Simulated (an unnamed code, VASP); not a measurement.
# Pb: VASP beside the unnamed code

```
Pb
1.0
     0.00000    2.54389    2.46980
     2.39571    0.00000    2.46980
     2.39571    2.54389    0.00000
Pb
1
Direct
  0.00000 0.00000 0.00000
```

Change from the starting cell: strain -0.0300 x Voigt [1, -1, 0, 0, 0, 0], atoms carried along.

Alike in both runs: task single point; functional PBEsol; k mesh 16 × 16 × 16; occupations gaussian, width 0.15 eV; no spin polarisation.

|  | VASP | unnamed code |
| --- | --- | --- |
| version | VASP 6.6.1 | unnamed code |
| potentials or method | VASP PAW PBE potentials, release 64 (Pb_d) | scalar-relativistic, plane waves, PAW |
| plane-wave cutoff (eV) | 520 | 420 |
| valence electrons in the cell | 14 | 14 |

|  | VASP | unnamed code | unnamed code less VASP |
| --- | --- | --- | --- |
| gap on the k mesh at the Fermi level (eV) | none | none | - |
| pressure (GPa) | -0.2 | -0.2 | +0.02 |
| traceless stress, the component that is largest in VASP (GPa) | 0.62 | 0.62 | -0.001 |

VASP's potentials were made for PBE, not for PBEsol. A gap of «none» marks a metal or a gap that the smearing closes.

Neither program's run includes spin-orbit coupling.

Time and hardware:

- unnamed code: 11 s of wall time on 1 thread of an Arm Neoverse V1, started by `dft run input.yaml --threads 1 --pin off --max-ram 2560MiB --backend cpu --events-out ev --progress --plain --runs-dir out`.

Each time is that of a single run on a host shared with other jobs, which can slow it. A run may also have computed things that aren't shown. The unnamed code was a development build.
